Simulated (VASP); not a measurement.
Wanted: the native input for a VASP 6.6.1 run.

* Task: relaxation of cell and atoms
* Functional: PBE
* Potentials or basis: VASP PAW PBE potentials, release 64 (Pr_3, H, Rh_pv), 4f in core
* Cutoff: 500 eV
* k mesh: 4 × 4 × 4
* Occupations: gaussian, width 0.2 eV
* Spin: no spin polarisation
* Dipole correction: no
* Further INCAR settings: ALGO = Normal; EDIFF = 1e-07; IBRION = 2; EDIFFG = -0.08; NSW = 36; ISIF = 3

The structure of PrHRh3 lies in POSCAR:

```
PrHRh3
1.0
    2.0303080500     -4.4044478300      0.0000000000
    2.0303080500      4.4044478300      0.0000000000
    0.0000000000      0.0000000000      4.8319130700
Pr H Rh
1 1 3
Direct
    0.0000000000      0.0000000000      0.0000000000
    0.5000000000      0.5000000000      0.5000000000
    0.0000000000      0.5000000000      0.0000000000
    0.5000000000      0.0000000000      0.0000000000
    0.0000000000      0.0000000000      0.5000000000
```

The cell was generated, and may not be a known phase.

The input as run:

INCAR

```
  PREC = Accurate
  ENCUT = 500
  EDIFF = 1E-7
  ISMEAR = 0
  SIGMA = 0.2
  LREAL = F
  LASPH = T
  NELM = 200
  ALGO = Normal
  ISIF = 3
  LWAVE = F
  LCHARG = F
  GGA = PE
  IBRION = 2
  NSW = 36
  EDIFFG = -0.08
  GGA_COMPAT = F
  NELMIN = 4
  LMAXMIX = 6
```

KPOINTS

```
Automatic mesh
0
Gamma
  4 4 4
```

Potentials or basis: VASP PAW PBE potentials, release 64 (Pr_3, H, Rh_pv), 4f in core.

Launch:

```console
$ cat potpaw_PBE.64/Pr_3/POTCAR potpaw_PBE.64/H/POTCAR potpaw_PBE.64/Rh_pv/POTCAR > POTCAR
$ mpirun -np 1 vasp_std > vasp.out
```

It gave:

```
Relaxed volume                        : 25.20 Å³/atom
Relaxed cell                          : a = 5.821 Å, b = 5.821 Å, c = 5.199 Å, α = 90.00°, β = 90.00°, γ = 134.34°
Space group after relaxing (to 0.1 Å) : Cmmm (No. 65)
Energy gained by relaxing             : 1004.2 meV/atom
Ionic steps                           : 10
Pressure after relaxing               : -0.2 GPa
Band gap on the k mesh                : zero (an odd number of electrons rules out a gap without spin polarisation)
```

Caveat: the k points lie up to 0.38 Å⁻¹ apart in the final cell, too coarse for converged energies and pressures of a metal; the volume moved by over 15 % at a fixed basis, so the end points are rough; spin-orbit coupling is left out, which moves the levels of the heavy elements; the 4f electrons are frozen in the core, so they carry no moment and show no levels.

It took 4.4 min on 1 thread of Intel(R) Xeon(R) 6975P-C (Granite Rapids) (shared host), peak memory 0.25 GiB.
